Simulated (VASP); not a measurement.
Set up this calculation in VASP 6.6.1, as the native input.

- Task: single point
- Functional: PBE
- Potentials or basis: VASP PAW PBE potentials, release 64 (Hf_pv, O)
- Cutoff: 520 eV
- k mesh: 1 × 1 × 1, shifted
- Occupations: fermi-dirac, width 0.01 eV
- Spin: no spin polarisation
- Dipole correction: no
- Further INCAR settings: ALGO = Normal; EDIFF = 1e-06; NBANDS = 102

The structure of Hf8O15 (a cell with a defect) lies in POSCAR:

```
Hf8O15
1.0
    0.0000000000      5.0690718900      5.1011025500
    5.2936327600      0.0000000000      5.1011025500
    5.2936327600      5.0690718900      0.0000000000
Hf O
8 15
Direct
    0.2451738182      0.0050238572      0.0245290051
    0.7497981327      0.5039541566      0.5203373358
    0.2438909584      0.4746041050      1.0022314358
    0.7765382638      0.9781369093      0.4878352032
    0.2322697080      0.0115977673      0.5149005990
    0.7174330292      0.5341903086      0.0142245761
    0.2520357359      0.4955093218      0.4741470999
    0.7476719347      1.0042330530      0.9665343714
    0.0273914349      0.3189276173      0.0588235586
    0.5511073058      0.8356168250      0.5349104346
    0.9046154151      0.9737292969      0.1569341381
    0.1098628700      0.3854382880      0.3546835107
    0.6091633122      0.8911031351      0.8495285668
    0.3500444906      0.6462558092      0.1078939743
    0.8535127116      0.1482042604      0.6036820492
    0.1363290466      0.8469225056      0.4096306596
    0.5775754955      0.3693082326      0.8517893186
    0.3990885443      0.0804438658      0.1585861269
    0.8943417564      0.5814658609      0.6611210918
    0.2232431705      0.1618986652      0.7086702256
    0.7299055259      0.6619831747      0.1979497308
    0.0846281917      0.7933067168      0.8355327572
    0.5823033972      0.2980709839      0.3421364415
```

These files were run (other wordings do the same):

INCAR

```
PREC = Accurate
ENCUT = 520
EDIFF = 1E-6
ISMEAR = -1
SIGMA = 0.01
LREAL = False
LASPH = True
NELM = 120
ALGO = Normal
ISIF = 2
LWAVE = False
LCHARG = True
GGA = PE
LELF = True
LVHAR = True
NBANDS = 102
GGA_COMPAT = False
```

KPOINTS

```
Automatic mesh
0
Gamma
  1 1 1
  0.25 0.25 0.25
```

Potentials or basis: VASP PAW PBE potentials, release 64 (Hf_pv, O).

Launch:

```bash
$ cat potpaw_PBE.64/Hf_pv/POTCAR potpaw_PBE.64/O/POTCAR > POTCAR
$ mpirun -np 1 vasp_std > vasp.out
```

Results of the run:

The pressure is -2.4 GPa. The largest force is 2.237 eV/Å and the band gap on the k mesh is 0.97 eV.

Caveat: spin-orbit coupling is left out, which moves the levels of the heavy elements.

Wall time 5 min on 1 thread of Intel(R) Xeon(R) Processor (Emerald Rapids), on a shared host, peak memory 0.45 GiB.
